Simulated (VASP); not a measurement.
# Lu (Im-3m) in VASP: further runs

Lu is run at these levels: r2SCAN; tasks: single point, relaxation of cell and atoms.

Everything below comes from runs of VASP 6.6.1. Logs are shortened: lines on timing, memory, paths and dates and some standing lists are left out, and cuts for length are marked.

## (1) The cell of the first run

The structure is cubic, space group Im-3m (No. 229). The conventional cell has a = 3.999 Å, b = 3.999 Å, c = 3.999 Å, α = 90.00°, β = 90.00°, γ = 90.00°. Lu (site symmetry m-3m) has 14 Lu at 3.46 to 4.00 Å within 4.6 Å.

This isn't the form of Lu at room conditions, which is hcp.

## (2) Single point, r2SCAN (31.98 Å³/atom)

POSCAR

```
Lu
1.0
   -1.9995506769      1.9995506769      1.9995506769
    1.9995506769     -1.9995506769      1.9995506769
    1.9995506769      1.9995506769     -1.9995506769
Lu
1
Direct
    0.0000000000      0.0000000000      0.0000000000
```

INCAR.step1

```
PREC = Accurate
ENCUT = 520
ISMEAR = -1
SIGMA = 0.1
LREAL = False
LASPH = True
NELM = 60
NBANDS = 18
GGA = PE
ALGO = Normal
EDIFF = 1E-4
LWAVE = True
LCHARG = False
```

INCAR.step2

```
PREC = Accurate
ENCUT = 520
EDIFF = 1E-7
ISMEAR = -1
SIGMA = 0.1
LREAL = False
LASPH = True
NELM = 60
ALGO = Normal
ISIF = 2
LWAVE = False
LCHARG = True
METAGGA = R2SCAN
LMIXTAU = True
LELF = True
LVHAR = True
NBANDS = 18
ISTART = 1
```

KPOINTS

```
regular mesh
0
Gamma
  13 13 13
```

Potentials or basis: VASP PAW PBE potentials, release 64 (Lu).

Launch:

```sh
cat potpaw_PBE.64/Lu/POTCAR > POTCAR
cp INCAR.step1 INCAR
mpirun -np 1 vasp_std > vasp.out
cp INCAR.step2 INCAR
mpirun -np 1 vasp_std > vasp.out
```

OUTCAR:

```text
PREC = Accurate
   ENCUT = 520
   EDIFF = 1E-7
   ISMEAR = -1
   LREAL = False
   LASPH = True
   NELM = 60
   ISIF = 2
   METAGGA = R2SCAN
   ISTART = 1

 ion  position               nearest neighbor table
   1  0.000  0.000  0.000-

  LATTYP: Found a body centered cubic cell.
 ALAT       =     3.9991013538

  Lattice vectors:

 A1 = (  -1.9995506769,   1.9995506769,   1.9995506769)
 A2 = (   1.9995506769,  -1.9995506769,   1.9995506769)
 A3 = (   1.9995506769,   1.9995506769,  -1.9995506769)

Analysis of symmetry for initial positions (statically):
=====================================================================
 Subroutine PRICEL returns:
 Original cell was already a primitive cell.

 Routine SETGRP: Setting up the symmetry group for a
 body centered cubic supercell.

 Subroutine GETGRP returns: Found 48 space group operations
 (whereof 48 operations were pure point group operations)
 out of a pool of 48 trial point group operations.

The static configuration has the point symmetry O_h .

Analysis of symmetry for dynamics (positions and initial velocities):
=====================================================================
 Subroutine PRICEL returns:
 Original cell was already a primitive cell.

 Routine SETGRP: Setting up the symmetry group for a
 body centered cubic supercell.

 Subroutine GETGRP returns: Found 48 space group operations
 (whereof 48 operations were pure point group operations)
 out of a pool of 48 trial point group operations.

The dynamic configuration has the point symmetry O_h .

 Subroutine INISYM returns: Found 48 space group operations
 (whereof 48 operations are pure point group operations),
 and found     1 'primitive' translations

----------------------------------------------------------------------------------------

                                     Primitive cell

  volume of cell :      31.9784

  direct lattice vectors                    reciprocal lattice vectors
    -1.999550677  1.999550677  1.999550677     0.000000000  0.250056178  0.250056178
     1.999550677 -1.999550677  1.999550677     0.250056178  0.000000000  0.250056178
     1.999550677  1.999550677 -1.999550677     0.250056178  0.250056178  0.000000000

  length of vectors
     3.463323365  3.463323365  3.463323365     0.353632838  0.353632838  0.353632838

  position of ions in fractional coordinates (direct lattice)
     0.000000000  0.000000000  0.000000000

  ion indices of the primitive-cell ions
   primitive index   ion index
                 1           1

----------------------------------------------------------------------------------------

 KPOINTS: regular mesh

Automatic generation of k-mesh.
 Grid dimensions read from file:
 generate k-points for:   13   13   13

 Generating k-lattice:

  Cartesian coordinates                     Fractional coordinates (reciprocal lattice)
     0.000000000  0.019235091  0.019235091     0.076923077  0.000000000  0.000000000
     0.019235091  0.000000000  0.019235091     0.000000000  0.076923077  0.000000000
     0.019235091  0.019235091  0.000000000     0.000000000  0.000000000  0.076923077

  Length of vectors
     0.027202526  0.027202526  0.027202526

  Shift w.r.t. Gamma in fractional coordinates (k-lattice)
     0.000000000  0.000000000  0.000000000

 Subroutine IBZKPT returns following result:
 ===========================================

 Found     84 irreducible k-points:

 Following reciprocal coordinates:
            Coordinates               Weight
  0.000000  0.000000  0.000000      1.000000
  0.076923  0.000000  0.000000     12.000000
  0.153846  0.000000  0.000000     12.000000
  0.230769  0.000000  0.000000     12.000000
  0.307692  0.000000  0.000000     12.000000
  0.384615  0.000000  0.000000     12.000000
[... 16 lines left out ...]
  0.153846  0.076923  0.076923     24.000000
  0.230769  0.076923  0.076923     24.000000
 [... further k-points ...]
   k-points           NKPTS =     84   k-points in BZ     NKDIM =     84   number of bands    NBANDS=     18
   number of dos      NEDOS =    301   number of ions     NIONS =      1
   total plane-waves  NPLWV =  21952
   dimension x,y,z NGX =    28 NGY =   28 NGZ =   28
   dimension x,y,z NGXF=    56 NGYF=   56 NGZF=   56
   ions per type =               1
   NGX,Y,Z   is equivalent  to a cutoff of  13.44, 13.44, 13.44 a.u.
   NGXF,Y,Z  is equivalent  to a cutoff of  26.88, 26.88, 26.88 a.u.
 SYSTEM =  unknown system
   PREC   = accura    normal or accurate (medium, high low for compatibility)
   ISTART =      1    job   : 0-new  1-cont  2-samecut
   ICHARG =      0    charge: 1-file 2-atom 10-const
   ISPIN  =      1    spin polarized calculation?
   LNONCOLLINEAR =      F non collinear calculations
   LSORBIT =      F    spin-orbit coupling
   LASPH  =      T    aspherical Exc in radial PAW
   ENCUT  =  520.0 eV  38.22 Ry    6.18 a.u.   6.44  6.44  6.44*2*pi/ulx,y,z
   NELM   =     60;   NELMIN=  2; NELMDL=  0     # of ELM steps
[... 86 lines left out ...]
      6      -3.5895      2.00000
[... 10 lines left out ...]
     17       6.3171      0.00000
     18      14.0160      0.00000

 k-point     4 :       0.2308    0.0000    0.0000
  band No.  band energies     occupation
      1     -56.3923      2.00000
      2     -26.3633      2.00000
      3     -26.2527      2.00000
      4     -26.2001      2.00000
      5      -3.5917      2.00000
      6      -3.5792      2.00000
[... 10 lines left out ...]
     17       6.3912      0.00000
     18      13.5866      0.00000

 k-point     5 :       0.3077    0.0000    0.0000
  band No.  band energies     occupation
      1     -56.3871      2.00000
      2     -26.4491      2.00000
      3     -26.2810      2.00000
      4     -26.2002      2.00000
      5      -3.5904      2.00000
      6      -3.5707      2.00000
[... 10 lines left out ...]
     17       6.6646      0.00000
     18      12.2867      0.00000

 k-point     6 :       0.3846    0.0000    0.0000
  band No.  band energies     occupation
      1     -56.3828      2.00000
      2     -26.5190      2.00000
      3     -26.3043      2.00000
      4     -26.2004      2.00000
      5      -3.5910      2.00000
      6      -3.5746      2.00000
[... 10 lines left out ...]
     17       7.7766      0.00000
     18      10.9086      0.00000

 k-point     7 :       0.4615    0.0000    0.0000
  band No.  band energies     occupation
      1     -56.3804      2.00000
      2     -26.5580      2.00000
      3     -26.3175      2.00000
      4     -26.2004      2.00000
      5      -3.5920      2.00000
      6      -3.5809      2.00000
[... 10 lines left out ...]
     17       8.6983      0.00000
     18      10.1974      0.00000

 k-point     8 :       0.0769    0.0769    0.0000
  band No.  band energies     occupation
      1     -56.3983      2.00000
      2     -26.2624      2.00000
      3     -26.2141      2.00000
      4     -26.2051      2.00000
      5      -3.7320      2.00000
      6      -3.5954      2.00000
[... 10 lines left out ...]
     17       6.3627      0.00000
     18      14.0521      0.00000
[... 229 lines left out ...]
     17       8.8080      0.00000
     18       9.3770      0.00000

 k-point    20 :       0.3846    0.2308    0.0000
  band No.  band energies     occupation
      1     -56.3780      2.00000
      2     -26.5045      2.00000
      3     -26.3860      2.00000
      4     -26.2400      2.00000
      5      -3.5861      2.00000
      6      -3.5768      2.00000
[... 10 lines left out ...]
     17       8.4213      0.00000
     18       9.7360      0.00000

 k-point    21 :       0.3077    0.3077    0.0000
  band No.  band energies     occupation
      1     -56.3776      2.00000
      2     -26.4762      2.00000
      3     -26.4201      2.00000
      4     -26.2445      2.00000
      5      -3.5868      2.00000
      6      -3.5719      2.00000
[... 10 lines left out ...]
     17       7.9833      0.00000
     18      10.1510      0.00000

 k-point    22 :       0.0769    0.0769    0.0769
  band No.  band energies     occupation
      1     -56.3952      2.00000
      2     -26.3221      2.00000
      3     -26.2151      2.00000
      4     -26.2151      2.00000
      5      -3.5910      2.00000
      6      -3.5855      2.00000
[... 10 lines left out ...]
     17       6.1360      0.00000
     18      14.3295      0.00000

 k-point    23 :       0.1538    0.0769    0.0769
  band No.  band energies     occupation
      1     -56.3908      2.00000
      2     -26.3916      2.00000
      3     -26.2431      2.00000
      4     -26.2167      2.00000
      5      -3.5865      2.00000
      6      -3.5766      2.00000
[... 10 lines left out ...]
     17       6.3982      0.00000
     18      13.8760      0.00000

 k-point    24 :       0.2308    0.0769    0.0769
  band No.  band energies     occupation
      1     -56.3861      2.00000
      2     -26.4580      2.00000
      3     -26.2789      2.00000
      4     -26.2183      2.00000
      5      -3.5845      2.00000
      6      -3.5713      2.00000
[... 10 lines left out ...]
     17       7.1203      0.00000
     18      11.9151      0.00000

 [... further k-points ...]

------------------------ aborting loop because EDIFF is reached ----------------------------------------

  FORCE on cell =-STRESS in cart. coord.  units (eV):
  Direction    XX          YY          ZZ          XY          YZ          ZX
  --------------------------------------------------------------------------------------
  -------------------------------------------------------------------------------------
  Total       -0.5614440     -0.5614440     -0.5614440     -0.0000000      0.0000000     -0.0000000
  in kB      -28.1293569    -28.1293569    -28.1293569     -0.0000000      0.0000000     -0.0000000
  external PRESSURE =     -28.1293569 kB  Pullay stress =       0.0000000 kB

 VOLUME and BASIS-vectors are now :
 -----------------------------------------------------------------------------
  energy-cutoff  :      520.00
  volume of cell :       31.98
      direct lattice vectors                 reciprocal lattice vectors
    -1.999550677  1.999550677  1.999550677     0.000000000  0.250056178  0.250056178
     1.999550677 -1.999550677  1.999550677     0.250056178  0.000000000  0.250056178
     1.999550677  1.999550677 -1.999550677     0.250056178  0.250056178  0.000000000

 POSITION                                       TOTAL-FORCE (eV/Angst)
 -----------------------------------------------------------------------------------
      0.00000      0.00000      0.00000        -0.000000      0.000000     -0.000000
 -----------------------------------------------------------------------------------
    total drift:                               -0.000000     -0.000000     -0.000000

  FREE ENERGIE OF THE ION-ELECTRON SYSTEM (eV)
  ---------------------------------------------------
  free  energy   TOTEN  =       -37.9631093786 eV

  energy  without entropy=      -37.8979243113  energy(sigma->0) =      -37.93051684
```

It took 7.2 min on 1 thread of Intel Xeon 8259CL, shared host; peak memory 0.21 GiB.

What came out:

```yaml
Free_energy: -37.9631 eV
Pressure: -2.8 GPa
Band_gap_on_the_k_mesh: zero (an odd number of electrons rules out a gap without spin polarisation)
```

Levels at points of the mesh, in eV from the Fermi level:
```csv
k point,band 9,band 10,band 11,band 12,band 13,band 14,band 15,band 16
"(0.00, 0.00, 0.00)",-5.46,-5.46,-5.46,-5.44,2.37,2.37,2.37,4.37
```

Caveat: the PAW data sets were made with another functional, which shifts forces and pressure a little; spin-orbit coupling is left out, which moves the levels of the heavy elements.

## (3) Single point, r2SCAN (33.16 Å³/atom)

This run uses another cell than the first one, of 33.16 Å³/atom.

POSCAR

```
Lu
1.0
   -2.0239378447      2.0239378447      2.0239378447
    2.0239378447     -2.0239378447      2.0239378447
    2.0239378447      2.0239378447     -2.0239378447
Lu
1
Direct
    0.0000000000      0.0000000000      0.0000000000
```

INCAR.step1

```
  ALGO = Normal
  EDIFF = 1E-4
  ENCUT = 520
  GGA = PE
  ISMEAR = -1
  LASPH = T
  LCHARG = F
  LREAL = F
  LWAVE = T
  NBANDS = 18
  NELM = 80
  PREC = Accurate
  SIGMA = 0.1
```

INCAR.step2

```
  ALGO = Normal
  EDIFF = 1E-7
  ENCUT = 520
  ISIF = 2
  ISMEAR = -1
  ISTART = 1
  LASPH = T
  LCHARG = F
  LMIXTAU = T
  LREAL = F
  LWAVE = F
  METAGGA = R2SCAN
  NBANDS = 18
  NELM = 80
  PREC = Accurate
  SIGMA = 0.1
```

KPOINTS

```
k-points
0
Gamma
  13 13 13
```

Potentials or basis: VASP PAW PBE potentials, release 64 (Lu).

Launch:

```sh
cat potpaw_PBE.64/Lu/POTCAR > POTCAR
cp INCAR.step1 INCAR
mpirun -np 1 vasp_std > vasp.out
cp INCAR.step2 INCAR
mpirun -np 1 vasp_std > vasp.out
```

Run time: 7.6 min. Hardware: 1 thread of Intel Xeon 8259CL, shared host; peak memory 0.21 GiB.

It converged, with:

```yaml
Free_energy: -37.9383 eV
Pressure: -4.2 GPa
Band_gap_on_the_k_mesh: zero (an odd number of electrons rules out a gap without spin polarisation)
```

Levels at points of the mesh, in eV from the Fermi level:
```
           k point  band 10  band 11  band 12  band 13  band 14  band 15
(0.00, 0.00, 0.00)    -5.54    -5.54    -5.53     2.32     2.32     2.32
```

Caveat: the cell stands under tension; the PAW data sets were made with another functional, which shifts forces and pressure a little; spin-orbit coupling is left out, which moves the levels of the heavy elements.

## (4) Single point, r2SCAN

This run uses another cell than the first one, of 29.61 Å³/atom.

POSCAR

```
Lu
1.0
   -1.9489072159      1.9489072159      1.9489072159
    1.9489072159     -1.9489072159      1.9489072159
    1.9489072159      1.9489072159     -1.9489072159
Lu
1
Direct
    0.0000000000      0.0000000000      0.0000000000
```

INCAR.step1

```
SYSTEM = Lu
ALGO = Normal
EDIFF = 1E-4
ENCUT = 520
GGA = PE
ISMEAR = -1
LASPH = .True.
LCHARG = .False.
LREAL = .False.
LWAVE = .True.
NBANDS = 18
NELM = 100
PREC = Accurate
SIGMA = 0.1
```

INCAR.step2

```
SYSTEM = Lu
ALGO = Normal
EDIFF = 1E-6
ENCUT = 520
ISIF = 2
ISMEAR = -1
ISTART = 1
LASPH = .True.
LCHARG = .False.
LMIXTAU = .True.
LREAL = .False.
LWAVE = .False.
METAGGA = R2SCAN
NBANDS = 18
NELM = 100
PREC = Accurate
SIGMA = 0.1
```

KPOINTS

```
k-points
0
Gamma
  19 19 19
  0 0 0
```

Launch:

```sh
cat potpaw_PBE.64/Lu/POTCAR > POTCAR
cp INCAR.step1 INCAR
mpirun -np 1 vasp_std > vasp.out
cp INCAR.step2 INCAR
mpirun -np 1 vasp_std > vasp.out
```

Run time: 17 min. Hardware: 1 thread of Intel Xeon 8259CL, shared host; peak memory 0.27 GiB.

It converged, with:

- Free energy: -37.9793 eV
- Pressure: 0.2 GPa
- Band gap on the k mesh: zero (an odd number of electrons rules out a gap without spin polarisation)

Levels at points of the mesh, in eV from the Fermi level:
| k point | band 10 | band 11 | band 12 | band 13 | band 14 | band 15 |
| --- | --- | --- | --- | --- | --- | --- |
| (0.00, 0.00, 0.00) | -5.30 | -5.30 | -5.28 | 2.45 | 2.45 | 2.46 |

Caveat: the PAW data sets were made with another functional, which shifts forces and pressure a little; spin-orbit coupling is left out, which moves the levels of the heavy elements.

## (5) Relaxation of cell and atoms, r2SCAN

This run uses another cell than the first one, of 29.50 Å³/atom.

POSCAR

```
Lu
1.0
   -1.9464185914      1.9464185914      1.9464185914
    1.9464185914     -1.9464185914      1.9464185914
    1.9464185914      1.9464185914     -1.9464185914
Lu
1
Direct
    0.0000000000      0.0000000000      0.0000000000
```

INCAR.step1

```
PREC     = Accurate       # precision mode
ENCUT    = 600            # plane-wave cutoff, eV
ISMEAR   = -1             # smearing method
SIGMA    = 0.1            # smearing width, eV
LREAL    = False          # projectors in reciprocal space
LASPH    = True           # aspherical terms in the spheres
NELM     = 100            # most SCF steps
GGA      = PE             # functional
ALGO     = Normal         # electronic algorithm
EDIFF    = 1E-4           # SCF threshold, eV
LWAVE    = True           # write WAVECAR
LCHARG   = False          # write CHGCAR
```

INCAR.step2

```
PREC     = Accurate       # precision mode
ENCUT    = 600            # plane-wave cutoff, eV
EDIFF    = 1E-7           # SCF threshold, eV
ISMEAR   = -1             # smearing method
SIGMA    = 0.1            # smearing width, eV
LREAL    = False          # projectors in reciprocal space
LASPH    = True           # aspherical terms in the spheres
NELM     = 100            # most SCF steps
ALGO     = Normal         # electronic algorithm
ISIF     = 3              # what is computed and relaxed
LWAVE    = False          # write WAVECAR
LCHARG   = False          # write CHGCAR
METAGGA  = R2SCAN         # meta-GGA
LMIXTAU  = True         
IBRION   = 2              # ionic algorithm
NSW      = 80             # ionic steps
EDIFFG   = -0.01          # ionic threshold
ISTART   = 1
```

KPOINTS

```
Automatic mesh
0
Gamma
  11 11 11
```

Launch:

```sh
cat potpaw_PBE.64/Lu/POTCAR > POTCAR
cp INCAR.step1 INCAR
mpirun -np 1 vasp_std > vasp.out
cp INCAR.step2 INCAR
mpirun -np 1 vasp_std > vasp.out
```

It took 11 min on 1 thread of Intel Xeon 8259CL, shared host; peak memory 0.2 GiB.

The run converged. Its results:

* Free energy: -37.9809 eV
* Relaxed volume: 29.82 Å³/atom
* Relaxed cell: a = 3.383 Å, b = 3.383 Å, c = 3.383 Å, α = 109.47°, β = 109.47°, γ = 109.47°
* Space group after relaxing (to 0.1 Å): Im-3m (No. 229)
* Energy gained by relaxing: 0.6 meV/atom
* Ionic steps: 2
* Pressure after relaxing: 0.0 GPa
* Band gap on the k mesh: zero (an odd number of electrons rules out a gap without spin polarisation)

The path:
```csv
step,energy change (eV),largest force (eV/Å),pressure (GPa),volume (Å³)
1,0.0000,0.0000,0.41,29.50
2,-0.0006,0.0000,0.00,29.82
```

Final structure:
```yaml
crystal:
  lattice:
    - [-1.95342, 1.95342, 1.95342]
    - [1.95342, -1.95342, 1.95342]
    - [1.95342, 1.95342, -1.95342]
  atoms:
    - { symbol: Lu, position: [0.00000, 0.00000, 0.00000] }
```

Levels at points of the mesh, in eV from the Fermi level:
```csv
k point,band 8,band 9,band 10,band 11,band 12,band 13,band 14,band 15,band 16
"(0.00, 0.00, 0.00)",-5.40,-5.31,-5.31,-5.31,-5.29,2.45,2.45,2.45,4.58
```

Caveat: the PAW data sets were made with another functional, which shifts forces and pressure a little; spin-orbit coupling is left out, which moves the levels of the heavy elements.

## (6) Overview

```csv
task,cell,k mesh,cutoff (eV),gap on the mesh (eV),pressure (GPa)
single point,"a = 3.463 Å, angles 109.5°, 1 atom",13 × 13 × 13,520,none,-2.8
single point,"a = 3.506 Å, angles 109.5°, 1 atom",13 × 13 × 13,520,none,-4.2
single point,"a = 3.376 Å, angles 109.5°, 1 atom",19 × 19 × 19,520,none,0.2
relaxation of cell and atoms,"relaxed from a = 3.371 Å, angles 109.5°, 1 atom",11 × 11 × 11,600,none,0.0
```

Alike in all rows: level r2SCAN; potentials or basis VASP PAW PBE potentials, release 64 (Lu); no spin polarisation; smearing fermi-dirac 0.1 eV.

Caveats: the PAW data sets were made with another functional, which shifts forces and pressure a little; spin-orbit coupling is left out, which moves the levels of the heavy elements; the cell stands under tension (at least some runs).

Total energies depend on the potentials used, so only differences within one code and one set of settings carry meaning.
